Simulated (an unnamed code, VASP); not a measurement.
# Two plane-wave programs on CsGeI3

The input POSCAR:

```
CsGeI3
1.0
    6.1118307800      0.1158829600      0.0445363400
    0.1158829600      6.2837419100     -0.0501764000
    0.0445363400     -0.0501764000      6.1456941400
Ge Cs I
1 1 3
Direct
    0.0571540000      0.9790820000      0.0122890000
    0.4963340000      0.5298470000      0.4825060000
    0.5053720000      0.0173720000      0.0032450000
    0.0006890000      0.5877980000      0.0259960000
    0.1005030000      0.9779640000      0.4829450000
```

File INCAR.step1:

```
PREC = Accurate
ENCUT = 550
ISMEAR = -1
SIGMA = 0.1
LREAL = F
LASPH = T
NELM = 120
NBANDS = 30
GGA = PE
ALGO = Normal
EDIFF = 1E-5
LWAVE = T
LCHARG = F
GGA_COMPAT = F
```

Contents of INCAR.step2:

```
PREC = Accurate
ENCUT = 550
EDIFF = 1E-6
ISMEAR = -1
SIGMA = 0.1
LREAL = F
LASPH = T
NELM = 120
ALGO = Normal
ISIF = 2
LWAVE = F
LCHARG = T
METAGGA = R2SCAN
LMIXTAU = T
LELF = T
LVHAR = T
NBANDS = 30
ISTART = 1
GGA_COMPAT = F
```

Contents of KPOINTS:

```
Automatic mesh
0
Gamma
  3 3 3
```

Input for the unnamed code:

```yaml
crystal:
  lattice:
    - [6.11183078, 0.11588296, 0.04453634]
    - [0.11588296, 6.28374191, -0.0501764]
    - [0.04453634, -0.0501764, 6.14569414]
  atoms:
    - { symbol: Ge, position: [0.057154, 0.979082, 0.012289] }
    - { symbol: Cs, position: [0.496334, 0.529847, 0.482506] }
    - { symbol: I, position: [0.505372, 0.017372, 0.003245] }
    - { symbol: I, position: [0.000689, 0.587798, 0.025996] }
    - { symbol: I, position: [0.100503, 0.977964, 0.482945] }
kpoints:
  mp_grid: { grid: [3, 3, 3], shift: [0.0, 0.0, 0.0] }
magnetization:
  spin_polarized: false
scf:
  occupations: { method: fermi_dirac }
  lower_state_search: "off"
  max_iter: 200
hamiltonian:
  pseudopotentials: { kind: paw }
  xc: r2scan
basis:
  ecutwfc: 500
  fft_grid_basis: typed
output:
  forces: true
  stress: true
  eigenvalues: true
  bader: true
  populations: true
  elf: true
  write_potential: true
  volumetric_format: npy
  dos:
    e_range: [-12, 8]
    de: 0.05
    projected: { site_lists: { Cs: [Cs], Ge: [Ge], I: [I] } }
checkpoint:
  read: saved_state
```

Alike in both runs: task single point; functional r2SCAN; k mesh 3 × 3 × 3; no spin polarisation.

```csv
,VASP,unnamed code
version,VASP 6.6.1,unnamed code
potentials or method,"VASP PAW PBE potentials, release 64 (Ge_d, Cs_sv, I)",PAW plane waves
plane-wave cutoff (eV),550,500
occupations,"fermi-dirac, width 0.1 eV",fermi-dirac
valence electrons in the cell,44,74
```

```csv
,VASP,unnamed code,unnamed code less VASP
pressure (GPa),0.9,0.9,0.00
"traceless stress, the component that is largest in VASP (GPa)",1.67,1.65,-0.016
rms of the force components (eV/Å),0.692,0.687,-0.0051
```

VASP's potentials were made for PBE, not for r2SCAN. Atom by atom the forces differ by 0.006 eV/Å (rms over components). VASP's potentials hold 44 valence electrons a cell and the unnamed code's 74, so a difference there can come from the potentials and not from the codes.

Neither program's run includes spin-orbit coupling.
